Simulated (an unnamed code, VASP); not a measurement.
One calculation of Sc3Al, two programs

Contents of INCAR:

```
SYSTEM = Sc3Al
PREC     = Accurate       ! precision mode
ENCUT    = 520            ! plane-wave cutoff, eV
EDIFF    = 1E-6           ! SCF threshold, eV
ISMEAR   = 0              ! smearing method
SIGMA    = 0.1            ! smearing width, eV
LREAL    = .False.        ! projectors in reciprocal space
LASPH    = .True.         ! aspherical terms in the spheres
NELM     = 100            ! most SCF steps
ALGO     = Normal         ! electronic algorithm
ISIF     = 2              ! what is computed and relaxed
LWAVE    = .False.        ! write WAVECAR
LCHARG   = .True.         ! write CHGCAR
GGA      = PE             ! functional
LELF     = .True.         ! ELF
LVHAR    = .True.       
NBANDS   = 26             ! bands
```

The input KPOINTS:

```
regular mesh
0
Gamma
  6 4 4
  0 0 0
```

POSCAR

```
Sc3Al
1.0
    2.9277516800      0.0000000000      0.0000000000
    0.0000000000      4.1404661300      0.0000000000
    0.0000000000      0.0000000000      5.8555033600
Sc Al
3 1
Direct
    0.5000000000      0.5000000000      0.2500000000
    0.0000000000      0.0000000000      0.5000000000
    0.5000000000      0.5000000000      0.7500000000
    0.0000000000      0.0000000000      0.0000000000
```

Input for the unnamed code:

```yaml
crystal:
  lattice:
    - [2.92775168, 0.0, 0.0]
    - [0.0, 4.14046613, 0.0]
    - [0.0, 0.0, 5.85550336]
  atoms:
    - { symbol: Sc, position: [0.5, 0.5, 0.25] }
    - { symbol: Sc, position: [0.0, 0.0, 0.5] }
    - { symbol: Sc, position: [0.5, 0.5, 0.75] }
    - { symbol: Al, position: [0.0, 0.0, 0.0] }
basis:
  ecutwfc: 420
kpoints:
  mp_grid: { grid: [6, 4, 4] }
hamiltonian:
  xc: pbe
scf:
  occupations: { method: gaussian, width: 0.1 }
  lower_state_search: "off"
output:
  forces: true
  stress: true
  eigenvalues: true
```

Alike in both runs: task single point; functional PBE; k mesh 6 × 4 × 4; occupations gaussian, width 0.1 eV; no spin polarisation.

|  | VASP | unnamed code |
| --- | --- | --- |
| version | VASP 6.6.1 | unnamed code |
| potentials or method | VASP PAW PBE potentials, release 64 (Sc_sv, Al), cutoff 520 eV | scalar-relativistic, plane waves, PAW |
| valence electrons in the cell | 36 | 36 |

|  | VASP | unnamed code | unnamed code less VASP |
| --- | --- | --- | --- |
| gap on the k mesh at the Fermi level (eV) | none | none | - |
| pressure (GPa) | 19.0 | 18.9 | -0.15 |
| traceless stress, the component that is largest in VASP (GPa) | -1.23 | -1.25 | -0.026 |
| rms of the force components (eV/Å) | 0.306 | 0.303 | -0.0021 |

Atom by atom the forces differ by 0.002 eV/Å (rms over components). A gap of «none» marks a metal or a gap that the smearing closes.

The k mesh is coarse, so the values compare programs but aren't converged.

How long it took:

|  | unnamed code | VASP |
| --- | --- | --- |
| wall time | 7 s | not given |
| run on | 1 thread | 1 core |
| processor | Intel Xeon at 2.5 GHz (Skylake/Cascade Lake) | Intel Xeon Platinum 8259CL (Skylake/Cascade Lake) |
| launch command | `dft run input.yaml --threads 1 --pin off --max-ram 2560MiB --backend cpu --events-out ev --progress --plain --runs-dir out` | `mpirun -np 1 vasp_std > vasp.out` |

Each run was timed once on a shared host, so it is rough. A time includes anything else that the run computed. The unnamed code was a development build. These times show the scale of the cost.
